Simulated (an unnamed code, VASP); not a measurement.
One calculation of PtWSe4, two programs

File INCAR:

```
SYSTEM = PtWSe4
PREC = Accurate
ENCUT = 500
EDIFF = 1E-6
ISMEAR = 0
SIGMA = 0.1
LREAL = .FALSE.
LASPH = .TRUE.
NELM = 200
ALGO = Normal
ISIF = 2
LWAVE = .FALSE.
LCHARG = .FALSE.
ISPIN = 2
MAGMOM = 1 0 0 0 0 0
LORBIT = 11
LMAXMIX = 4
GGA = PE
NBANDS = 37
GGA_COMPAT = .FALSE.
```

KPOINTS

```
regular mesh
0
G
  4 4 4
  0 0 0
```

Contents of POSCAR:

```
PtWSe4
1.0
    4.3842748246      0.0000000000      0.0000000000
    0.0000000000      4.3842748246      0.0000000000
    0.0000000000      0.0000000000      6.2390195631
Pt W Se
1 1 4
Direct
    0.5000000000      0.5000000000      0.0000000000
    0.0000000000      0.0000000000      0.5000000000
    0.5000000000      0.0000000000      0.2596212256
    0.5000000000      0.0000000000      0.7403787744
    0.0000000000      0.5000000000      0.7403787744
    0.0000000000      0.5000000000      0.2596212256
```

Input for the unnamed code:

```yaml
crystal:
  lattice:
    - [4.3842748246, 0.0, 0.0]
    - [0.0, 4.3842748246, 0.0]
    - [0.0, 0.0, 6.2390195631]
  atoms:
    - { symbol: Pt, position: [0.5, 0.5, 0.0], spin: 1.0 }
    - { symbol: W, position: [0.0, 0.0, 0.5] }
    - { symbol: Se, position: [0.5, 0.0, 0.2596212256] }
    - { symbol: Se, position: [0.5, 0.0, 0.7403787744] }
    - { symbol: Se, position: [0.0, 0.5, 0.7403787744] }
    - { symbol: Se, position: [0.0, 0.5, 0.2596212256] }
basis:
  ecutwfc: 420
kpoints:
  mp_grid: { grid: [4, 4, 4] }
hamiltonian:
  xc: pbe
scf:
  occupations: { method: gaussian, width: 0.1 }
  lower_state_search: "off"
output:
  forces: true
  stress: true
  eigenvalues: true
  populations: true
magnetization:
  spin_polarized: true
```

Change from the starting cell: species swapped into the CaSnF4 type (P4/mmm, No. 123).

Alike in both runs: task single point; functional PBE; k mesh 4 × 4 × 4; occupations gaussian, width 0.1 eV; collinear spin.

|  | VASP | unnamed code |
| --- | --- | --- |
| version | VASP 6.6.1 | unnamed code |
| potentials or method | VASP PAW PBE potentials, release 64 (Pt, W_sv, Se) | scalar-relativistic, plane waves, PAW |
| plane-wave cutoff (eV) | 500 | 420 |
| valence electrons in the cell | 48 | 96 |

VASP gave:

- gap on the k mesh at the Fermi level (eV): none
- pressure (GPa): 0.0
- rms of the force components (eV/Å): 0.010
- net moment per atom (μB): 0.00

**Question.** Estimate the unnamed code's values.

**Answer.** gap on the k mesh at the Fermi level (eV): none; pressure (GPa): -0.1; rms of the force components (eV/Å): 0.003; net moment per atom (μB): 0.00.

Atom by atom the forces differ by 0.007 eV/Å (rms over components). A gap of «none» marks a metal or a gap that the smearing closes. VASP's potentials hold 48 valence electrons a cell and the unnamed code's 96, so a difference there can come from the potentials and not from the codes. The unnamed code's warnings: seeded moment not kept.

Neither program's run includes spin-orbit coupling.

How long it took:

- unnamed code: 55 s of wall time on 1 thread of an Intel Xeon at 2.5 GHz (Skylake/Cascade Lake), started by `dft run input.yaml --threads 1 --pin off --max-ram 2560MiB --backend cpu --events-out ev --progress --plain --runs-dir out`.

Each time is that of a single run on a shared host, so it is rough. A time includes anything else that the run computed. The unnamed code was a development build. These times show the scale of the cost.
